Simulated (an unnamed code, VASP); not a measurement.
**One calculation of EuS, two programs**

```
Eu S
1.0
     0.00000    3.01770    3.01770
     3.01770    0.00000    3.01770
     3.01770    3.01770    0.00000
Eu S
1 1
Cartesian
  0.0000 0.0000 0.0000
  3.0177 3.0177 3.0177
```

Alike in both runs: task single point; functional r2SCAN; k mesh 8 × 8 × 8; occupations fermi-dirac, width 0.05 eV; collinear spin.

|  | VASP | unnamed code |
| --- | --- | --- |
| version | VASP 6.6.1 | unnamed code |
| potentials or method | VASP PAW PBE potentials, release 64 (Eu, S) | unnamed-code PAW |
| plane-wave cutoff (eV) | 800 | 500 |
| valence electrons in the cell | 23 | 23 |

|  | VASP | unnamed code | unnamed code less VASP |
| --- | --- | --- | --- |
| gap on the k mesh at the Fermi level (eV) | none | none | - |
| pressure (GPa) | -4.1 | -3.7 | +0.38 |
| net moment per atom (μB) | 3.50 | 3.50 | +0.001 |
| size of the moment on the site where the two differ most (μB) | 6.55 | 6.84 | +0.291 |

VASP's potentials were made for PBE, not for r2SCAN. Site moments also hang on the region over which each program counts them. A gap of «none» marks a metal or a gap that the smearing closes.

Neither program's run includes spin-orbit coupling. Noted on the unnamed code's run: the magnetic or orbital state may not be the lowest.

Time and hardware:

- unnamed code: 7.8 s of wall time on 2 threads of an Intel Xeon at 2.8 GHz (Skylake/Cascade Lake), started by `dft run input.yaml --threads 2 --pin off --max-ram 5632MiB --backend cpu --events-out ev --progress --plain --runs-dir out`.

Each run was timed once on a host shared with other jobs, which can slow it. A time includes anything else that the run computed. The unnamed code was a development build. These times show the scale of the cost.
